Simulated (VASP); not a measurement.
# Si (a cell with a defect) in VASP: further runs, part 2 of 2

VASP 6.6.1. Earlier steps stand in the parts before.

## Step 3: Single point, PBE, collinear spin

INCAR reads:

```
PREC     = Accurate       # precision mode
ENCUT    = 520            # plane-wave cutoff, eV
EDIFF    = 1E-7           # SCF threshold, eV
ISMEAR   = 0              # smearing method
SIGMA    = 0.05           # smearing width, eV
LREAL    = Auto         
LASPH    = True           # aspherical terms in the spheres
NELM     = 150            # most SCF steps
ALGO     = Normal         # electronic algorithm
ISIF     = 2              # what is computed and relaxed
LWAVE    = False          # write WAVECAR
LCHARG   = True           # write CHGCAR
ISPIN    = 2              # spin polarisation
MAGMOM   = 0 0 0 0 0 0 0 0 0 0 0 0 0 0 0 0 0 0 0 0 0 0 0 0 0 0 0 0 0 0 0 0 0 0 0 0 0.13 0 0 0 0 0 0 0 0 0 0 0 0 0 0 0 0 0 0 0 0 0 0 0 0 0 0 # initial moments
LORBIT   = 11             # projections on sites
GGA      = PE             # functional
LELF     = True           # ELF
LVHAR    = True         
NBANDS   = 167            # bands
NELECT   = 251.0
```

KPOINTS reads:

```
Automatic mesh
0
Gamma
  1 1 1
```

POSCAR reads:

```
Si
1.0
   10.8600000000      0.0000000000      0.0000000000
    0.0000000000     10.8600000000      0.0000000000
    0.0000000000      0.0000000000     10.8600000000
Si
63
Direct
    0.5000033149     -0.0000018416     -0.0000033149
    0.6258427256      0.1257692449      0.1258465009
    0.7501215470      0.2498784530      0.0000450276
    0.8742307551      0.3741572744      0.1258465009
    0.7519847145     -0.0011231123      0.2519834254
    0.8774810313      0.1225189687      0.3774891344
   -0.0000001842      0.0000001842      0.0000006446
    0.1247946593      0.1247935543      0.1247825046
    0.2498775322      0.2498790055     -0.0000428177
    0.3750994475      0.3751017495      0.1249005525
    0.4999999079      0.5000000921      0.0000000921
    0.6248982505      0.6249005525      0.1249005525
    0.7501209945      0.7501224678     -0.0000428177
    0.8752064457      0.8752053407      0.1247825046
    0.2480238490      0.0011205341      0.2519761510
    0.3752174954      0.1247935543      0.3752053407
    0.5000428177      0.2498790055      0.2501224678
    0.6258444751      0.3741555249      0.3742328729
    0.7501209945      0.4999571823      0.2501224678
    0.8752064457      0.6247825046      0.3752053407
    0.4999993554      0.0000001842      0.5000001842
    0.6247793738      0.1247952118      0.6247952118
    0.7519819521      0.2480180479      0.5011238490
    0.8752047882      0.3752206262      0.6247952118
    0.7519819521      0.0011238490      0.7480180479
    0.8752047882      0.1247952118      0.8752206262
    0.0000018416      0.4999966851     -0.0000033149
    0.1257654696      0.6258412523      0.1258412523
    0.2498793738      0.7501206262      0.0000441068
    0.3741587477      0.8742345304      0.1258412523
    0.0011231123      0.2480152855      0.2519834254
    0.1247941989      0.3752194291      0.3752058011
    0.2498793738      0.5000441068      0.2501206262
    0.3741587477      0.6258412523      0.3742345304
    0.4999558932      0.7501206262      0.2501206262
    0.6247805709      0.8752058011      0.3752058011
    0.1225247698     -0.1225247698      0.3774752302
    0.1225108656      0.1225189687      0.6225189687
    0.2480165746      0.2480152855      0.4988768877
    0.3741534991      0.3741572744      0.6257692449
    0.5000033149      0.4999966851      0.4999981584
    0.6258427256      0.6258465009      0.6257692449
    0.7519847145      0.7519834254      0.4988768877
    0.8774810313      0.8774891344      0.6225189687
    0.2480165746     -0.0011231123      0.7480152855
    0.3741534991      0.1257692449      0.8741572744
    0.4999549724      0.2498784530      0.7498784530
    0.6248983425      0.3751016575      0.8751016575
    0.7501215470      0.5000450276      0.7498784530
    0.8742307551      0.6258465009      0.8741572744
   -0.0011205341      0.7519761510      0.2519761510
   -0.0000001842      0.5000006446      0.5000001842
    0.1247946593      0.6247825046      0.6247935543
    0.2480238490      0.7519761510      0.5011205341
    0.3752174954      0.8752053407      0.6247935543
   -0.0011238490      0.2480180479      0.7480180479
    0.1257671271      0.3741555249      0.8741555249
    0.2498775322      0.4999571823      0.7498790055
    0.3750994475      0.6249005525      0.8751017495
    0.5000428177      0.7501224678      0.7498790055
    0.6258444751      0.8742328729      0.8741555249
    0.0011231123      0.7519834254      0.7480152855
    0.1247941989      0.8752058011      0.8752194291
```

Potentials or basis: VASP PAW PBE potentials, release 64 (Si).

The run is started by

```console
> cat potpaw_PBE.64/Si/POTCAR > POTCAR
> mpirun -np 1 vasp_gam > vasp.out
```

OUTCAR:

```text
PREC = Accurate
   ENCUT = 520
   EDIFF = 1E-7
   ISMEAR = 0
   LREAL = Auto
   LASPH = True
   NELM = 150
   ISIF = 2
   ISPIN = 2
   LORBIT = 11
   GGA = PE
   NELECT = 251.0

 ion  position               nearest neighbor table
   1  0.500  1.000  1.000-  61 2.37  30 2.37  46 2.37   2 2.37
   2  0.626  0.126  0.126-  17 2.35   3 2.35   1 2.37   5 2.38
   3  0.750  0.250  0.000-   2 2.35   4 2.35  26 2.35  48 2.35
   4  0.874  0.374  0.126-  19 2.35   3 2.35  27 2.37  31 2.38
   5  0.752  0.999  0.252-  14 2.35  36 2.35   6 2.35   2 2.38
   6  0.877  0.123  0.377-  23 2.35   5 2.35  31 2.35
   7  1.000  0.000  0.000-  63 2.35  14 2.35   8 2.35  26 2.35
   8  0.125  0.125  0.125-  31 2.35  15 2.35   7 2.35   9 2.35
   9  0.250  0.250  1.000-  46 2.35  57 2.35   8 2.35  10 2.35
  10  0.375  0.375  0.125-  11 2.35  33 2.35  17 2.35   9 2.35
  11  0.500  0.500  0.000-  48 2.35  12 2.35  10 2.35  59 2.35
  12  0.625  0.625  0.125-  11 2.35  35 2.35  19 2.35  13 2.35
[... 37 lines left out ...]
  50  0.874  0.626  0.874-  13 2.35  49 2.35  27 2.37  62 2.38
[... 11 lines left out ...]
  62  0.001  0.752  0.748-  53 2.35  63 2.35  44 2.35  50 2.38
  63  0.125  0.875  0.875-  45 2.35  62 2.35   7 2.35  29 2.35

  LATTYP: Found a simple cubic cell.
 ALAT       =    10.8600000000

  Lattice vectors:

 A1 = (  10.8600000000,   0.0000000000,   0.0000000000)
 A2 = (   0.0000000000,  10.8600000000,   0.0000000000)
 A3 = (   0.0000000000,   0.0000000000,  10.8600000000)

Analysis of symmetry for initial positions (statically):
=====================================================================
 Subroutine PRICEL returns:
 Original cell was already a primitive cell.

 Routine SETGRP: Setting up the symmetry group for a
 simple cubic supercell.

 Subroutine GETGRP returns: Found  6 space group operations
 (whereof  2 operations were pure point group operations)
 out of a pool of 48 trial point group operations.

The static configuration has the point symmetry C_1h.
 The point group associated with its full space group is C_3v.

Analysis of symmetry for dynamics (positions and initial velocities):
=====================================================================
 Subroutine PRICEL returns:
 Original cell was already a primitive cell.

 Routine SETGRP: Setting up the symmetry group for a
 simple cubic supercell.

 Subroutine GETGRP returns: Found  6 space group operations
 (whereof  2 operations were pure point group operations)
 out of a pool of 48 trial point group operations.

The dynamic configuration has the point symmetry C_1h.
 The point group associated with its full space group is C_3v.

Analysis of structural, dynamic, and magnetic symmetry:
=====================================================================
 Subroutine PRICEL returns:
 Original cell was already a primitive cell.

 Routine SETGRP: Setting up the symmetry group for a
 simple cubic supercell.

 Subroutine GETGRP returns: Found  6 space group operations
 (whereof  2 operations were pure point group operations)
 out of a pool of 48 trial point group operations.

The overall configuration has the point symmetry C_1h.
 The point group associated with its full space group is C_3v.

 Subroutine INISYM returns: Found  6 space group operations
 (whereof  2 operations are pure point group operations),
 and found     1 'primitive' translations

[... 202 lines left out ...]
   PSTRESS=    0.0 pullay stress
   NELECT =     251.0000    total number of electrons
   NUPDOWN=      -1.0000    fix difference up-down
   EMIN   =  10.00;   EMAX   =-10.00  energy-range for DOS
   EFERMI =   0.00;   METHOD = LEGACY
   ISMEAR =     0;   SIGMA  =   0.05  broadening in eV -4-tet -1-fermi 0-gaus
   EFERMI_NEDOS =   21; number of points for ismear=-14 and -15
   IALGO  =     38    algorithm
   IMIX   =      4    mixing-type and parameters
     AMIX     =   0.40;   BMIX     =  1.00
     AMIX_MAG =   1.60;   BMIX_MAG =  1.00
  volume/ion in A,a.u.               =      20.33       137.20
  Fermi-wavevector in a.u.,A,eV,Ry     =   0.950903  1.796946 12.302614  0.904217
  Thomas-Fermi vector in A             =   2.079323
   LORBIT       =     11    0 simple, 1 ext, 2 COOP (PROOUT), +10 PAW based schemes
   GGA     = PE    functional components
   LHFCALC =     F    Hartree Fock is set to
   AEXX    =    0.0000 exact exchange contribution
   IVDW    =     0    specifies the selected vdW correction
   LEPSILON=     F    determine dielectric tensor
   LRPA    =     F    only Hartree local field effects (RPA)
 spin polarized calculation
 Gauss-broadening in eV      SIGMA  =   0.05
  energy-cutoff  :      520.00
  volume of cell :     1280.82
 maximum number of plane-waves:     17229
 NGX is ok and might be reduce to    84

 number of electron     250.9999983 magnetization       0.9998744

 Free energy of the ion-electron system (eV)
  ---------------------------------------------------
  ext. energy  EPLUGINS =         0.00000000
  ---------------------------------------------------
  free energy    TOTEN  =      -338.24556525 eV

  energy without entropy =     -338.20699588  energy(sigma->0) =     -338.22628057

 E-fermi :   6.2258     XC(G=0):  -9.3168

 val. band max:        5.4367203963   @ k =   0.0000   0.0000   0.0000
 cond. band min:       6.2408230890   @ k =   0.0000   0.0000   0.0000
 fundamental gap:      0.8041026927
 Fermi energy:         6.2258370876

 spin component 1

 k-point     1 :       0.0000    0.0000    0.0000
  band No.  band energies     occupation
      1      -6.2096      1.00000
      2      -5.1573      1.00000
      3      -5.1573      1.00000
      4      -5.1573      1.00000
      5      -5.1546      1.00000
      6      -5.1546      1.00000
[... 129 lines left out ...]
    136       6.8722      0.00000
    137       6.9098      0.00000
 Fermi energy:         6.2258370876

 spin component 2

 k-point     1 :       0.0000    0.0000    0.0000
  band No.  band energies     occupation
      1      -6.1989      1.00000
      2      -5.1466      1.00000
      3      -5.1466      1.00000
      4      -5.1465      1.00000
      5      -5.1449      1.00000
      6      -5.1449      1.00000
[... 129 lines left out ...]
    136       6.8820      0.00000
    137       6.9277      0.00000
 [bands above 137 left out]

------------------------ aborting loop because EDIFF is reached ----------------------------------------

  FORCE on cell =-STRESS in cart. coord.  units (eV):
  Direction    XX          YY          ZZ          XY          YZ          ZX
  --------------------------------------------------------------------------------------
  -------------------------------------------------------------------------------------
  Total        7.0863972      7.0863972      7.0863972     -0.0109516      0.0109516     -0.0109516
  in kB        8.8643439      8.8643439      8.8643439     -0.0136993      0.0136993     -0.0136993
  external PRESSURE =       8.8643439 kB  Pullay stress =       0.0000000 kB

 VOLUME and BASIS-vectors are now :
 -----------------------------------------------------------------------------
  energy-cutoff  :      520.00
  volume of cell :     1280.82
      direct lattice vectors                 reciprocal lattice vectors
    10.860000000  0.000000000  0.000000000     0.092081031  0.000000000  0.000000000
     0.000000000 10.860000000  0.000000000     0.000000000  0.092081031  0.000000000
     0.000000000  0.000000000 10.860000000     0.000000000  0.000000000  0.092081031

 POSITION                                       TOTAL-FORCE (eV/Angst)
 -----------------------------------------------------------------------------------
      5.43004     10.85998     10.85996        -0.000014     -0.000070      0.000014
      6.79665      1.36585      1.36669        -0.001618     -0.000247     -0.001742
      8.14632      2.71368      0.00049         0.005114     -0.005114      0.005171
      9.49415      4.06335      1.36669         0.000247      0.001618     -0.001742
      8.16655     10.84780      2.73654        -0.006207      0.000163     -0.006144
      9.52944      1.33056      4.09953         0.010784     -0.010784      0.010809
[... 55 lines left out ...]
      0.01220      8.16654      8.12345        -0.000163     -0.006144      0.006207
      1.35527      9.50473      9.50488         0.001713     -0.001713     -0.005544
 -----------------------------------------------------------------------------------
    total drift:                                0.000023     -0.000023     -0.000023

  FREE ENERGIE OF THE ION-ELECTRON SYSTEM (eV)
  ---------------------------------------------------
  free  energy   TOTEN  =      -338.2455652544 eV

  energy  without entropy=     -338.2069958846  energy(sigma->0) =     -338.22628057

 total charge

# of ion       s       p       d       tot
------------------------------------------
    1        0.748   0.933   0.000   1.681
    2        0.744   0.940   0.000   1.684
    3        0.738   0.957   0.000   1.695
    4        0.744   0.940   0.000   1.684
    5        0.741   0.945   0.000   1.686
    6        0.784   0.851   0.000   1.635
[... 55 lines left out ...]
   62        0.741   0.945   0.000   1.686
   63        0.739   0.960   0.000   1.698
--------------------------------------------------
tot         46.824  59.475   0.000 106.299

 magnetization (x)

# of ion       s       p       d       tot
------------------------------------------
    1       -0.000   0.005   0.000   0.005
    2        0.001   0.004   0.000   0.005
    3       -0.000   0.001   0.000   0.001
    4        0.001   0.004   0.000   0.005
    5        0.000   0.004   0.000   0.004
    6        0.015   0.046   0.000   0.060
[... 55 lines left out ...]
   62        0.000   0.004   0.000   0.004
   63        0.000  -0.000   0.000   0.000
--------------------------------------------------
tot          0.073   0.296   0.000   0.370
```

It took 19 min on 1 thread of Intel Xeon (Emerald Rapids), shared host; peak memory 1.5 GiB.

What came out:

| Property | Result |
| --- | --- |
| Free energy | -338.2456 eV |
| Largest force | 0.019 eV/Å |
| Net moment | 1.00 μB per cell |
| Site moments | Si +0.01, +0.00, +0.06, -0.00 (each value once) μB |
| Valence electrons inside the program's atomic spheres | Si 1.68, 1.70, 1.69, 1.64 (each value once) |

Forces in eV/Å, atoms in the order of the input:
```
Si   0.000  0.000  0.000
Si  -0.002  0.000 -0.002
Si   0.005 -0.005  0.005
Si   0.000  0.002 -0.002
Si  -0.006  0.000 -0.006
Si   0.011 -0.011  0.011
Si   0.000  0.000  0.000
Si   0.002  0.002  0.006
Si  -0.005 -0.005 -0.005
Si  -0.003 -0.003  0.003
Si   0.000  0.000  0.000
Si   0.003  0.003  0.003
Si   0.005  0.005 -0.005
Si  -0.002 -0.002  0.006
Si   0.006 -0.001 -0.006
Si  -0.006  0.002 -0.002
Si   0.005 -0.005  0.005
Si  -0.002  0.002  0.000
Si   0.005 -0.005  0.005
Si  -0.002  0.006 -0.002
Si   0.000  0.000  0.000
Si   0.005  0.002  0.002
Si  -0.006  0.006  0.000
Si  -0.002 -0.005  0.002
Si  -0.006  0.000  0.006
Si  -0.002  0.002 -0.005
Si   0.000  0.000  0.000
Si   0.000 -0.002 -0.002
Si  -0.005  0.005  0.005
Si   0.002  0.000 -0.002
Si   0.000  0.006 -0.006
Si   0.002 -0.006 -0.002
Si  -0.005  0.005  0.005
Si   0.002 -0.002  0.000
Si  -0.005  0.005  0.005
Si   0.006 -0.002 -0.002
Si  -0.011  0.011  0.011
Si  -0.011 -0.011 -0.011
Si   0.006  0.006  0.000
Si   0.002  0.002  0.000
Si   0.000  0.000  0.000
Si  -0.002 -0.002  0.000
Si  -0.006 -0.006  0.000
Si   0.011  0.011 -0.011
Si   0.006  0.000  0.006
Si   0.002  0.000  0.002
Si  -0.005 -0.005 -0.005
Si   0.003 -0.003 -0.003
Si   0.005  0.005 -0.005
Si   0.000 -0.002  0.002
Si   0.001 -0.006 -0.006
Si   0.000  0.000  0.000
Si   0.002  0.006  0.002
Si   0.006 -0.006 -0.001
Si  -0.006 -0.002  0.002
Si   0.000  0.006  0.006
Si   0.000  0.002  0.002
Si  -0.005 -0.005 -0.005
Si  -0.003  0.003 -0.003
Si   0.005  0.005 -0.005
Si  -0.002  0.000  0.002
Si   0.000 -0.006  0.006
Si   0.002 -0.002 -0.006
```

Caveat: the k points lie up to 0.58 Å⁻¹ apart; the cell carries a net charge on a neutralising background, which shifts energy and pressure; the cell is charged against a uniform background, so pressure and absolute levels hang on convention.
